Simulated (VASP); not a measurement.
Crystal: Cu.

```
Cu
1.0
    -1.44279    1.44279    1.37608
     1.44279   -1.44279    1.37608
     1.44279    1.44279   -1.37608
Cu
1
Direct
  0.00000 0.00000 0.00000
```

```yaml
Program: VASP 6.6.1
Task: relaxation of cell and atoms
Functional: PBE0
Potentials_or_basis: VASP PAW PBE potentials, release 64 (Cu)
Cutoff: 600 eV
k_mesh: 7 × 7 × 7
Occupations: fermi-dirac, width 0.05 eV
Spin: no spin polarisation
```

At the start: pressure 7.2 GPa; volume 11.46 Å³/atom.

Q: How do energy, volume and symmetry change on relaxing?

A: Over 13 steps the energy falls by 32.8 meV/atom and the volume is 12.09 Å³/atom (+5.5 %); space group I4/mmm (No. 139, to 0.1 Å) before and after.

The path:
| step | energy change (eV) | largest force (eV/Å) | pressure (GPa) | volume (Å³) |
| --- | --- | --- | --- | --- |
| 1 | 0.0000 | 0.0000 | 7.23 | 11.46 |
| 2 | -0.0165 | 0.0000 | -2.67 | 12.34 |
| 3 | -0.0176 | 0.0000 | -0.56 | 12.15 |
| 4 | -0.0232 | 0.0000 | -0.56 | 12.13 |
| 5 | -0.0323 | 0.0000 | 0.25 | 12.05 |
| 6 | -0.0326 | 0.0000 | 0.71 | 12.02 |
| 7 | -0.0327 | 0.0000 | 0.54 | 12.03 |
| 8 | -0.0326 | 0.0000 | 0.35 | 12.04 |
| 9 | -0.0327 | 0.0000 | 0.52 | 12.03 |
| 10 | -0.0327 | 0.0000 | 0.57 | 12.03 |
| 11 | -0.0326 | 0.0000 | -0.90 | 12.15 |
| 12 | -0.0328 | 0.0000 | 0.17 | 12.08 |
| 13 | -0.0328 | 0.0000 | -0.07 | 12.09 |

Final structure:
```cif
data_structure
_symmetry_space_group_name_H-M 'P 1'
_symmetry_Int_Tables_number 1
_cell_length_a 2.5140
_cell_length_b 2.5140
_cell_length_c 2.5140
_cell_angle_alpha 106.013
_cell_angle_beta 106.013
_cell_angle_gamma 116.635
_cell_volume 12.09
loop_
_atom_site_label
_atom_site_type_symbol
_atom_site_fract_x
_atom_site_fract_y
_atom_site_fract_z
_atom_site_occupancy
Cu1 Cu 0.00000 0.00000 0.00000 1
```

Caveat: the k points lie up to 0.45 Å⁻¹ apart in the final cell, too coarse for converged energies and pressures of a metal; the PAW data sets were made with another functional, which shifts forces and pressure a little.

Run time: the PBE0 cell relaxation behind this needed 1.9 h of wall time on one MPI rank of Intel Xeon 6975P-C (Granite Rapids). The command was `mpirun -np 1 vasp_std > vasp.out`. The host was shared with other jobs, which can slow a run.
